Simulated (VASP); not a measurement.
A run of VASP 6.6.1:

The input INCAR:

```
SYSTEM = YIn
PREC     = Accurate       ! precision mode
ENCUT    = 500            ! plane-wave cutoff, eV
EDIFF    = 1E-7           ! SCF threshold, eV
ISMEAR   = 1              ! smearing method
SIGMA    = 0.3            ! smearing width, eV
LREAL    = .FALSE.        ! projectors in reciprocal space
LASPH    = .TRUE.         ! aspherical terms in the spheres
NELM     = 120            ! most SCF steps
ALGO     = Normal         ! electronic algorithm
ISIF     = 3              ! what is computed and relaxed
LWAVE    = .FALSE.        ! write WAVECAR
LCHARG   = .FALSE.        ! write CHGCAR
GGA      = CA             ! functional
IBRION   = 2              ! ionic algorithm
NSW      = 60             ! ionic steps
EDIFFG   = -0.01          ! ionic threshold
GGA_COMPAT= .FALSE.      
NELMIN   = 4
```

File KPOINTS:

```
regular mesh
0
G
  6 6 6
  0 0 0
```

File POSCAR:

```
YIn
1.0
    3.8100000000      0.0000000000      0.0000000000
    0.0000000000      3.8100000000      0.0000000000
    0.0000000000      0.0000000000      3.8100000000
Y In
1 1
Direct
    0.5000000000      0.5000000000      0.5000000000
    0.0000000000      0.0000000000      0.0000000000
```

Potentials or basis: VASP PAW LDA potentials, release 64 (Y_sv, In_d).

Run with:

```sh
$ cat potpaw_LDA.64/Y_sv/POTCAR potpaw_LDA.64/In_d/POTCAR > POTCAR
$ mpirun -np 1 vasp_std > vasp.out
```

Hardware: 1 thread of Intel(R) Xeon(R) Processor (Emerald Rapids), on a shared host.

Q: Estimate the wall time of this run.

A: Run time: 40 s on 1 thread of Intel(R) Xeon(R) Processor (Emerald Rapids), on a shared host, peak memory 0.17 GiB. Counts: scf iterations 35, k points 20, ion steps 3.
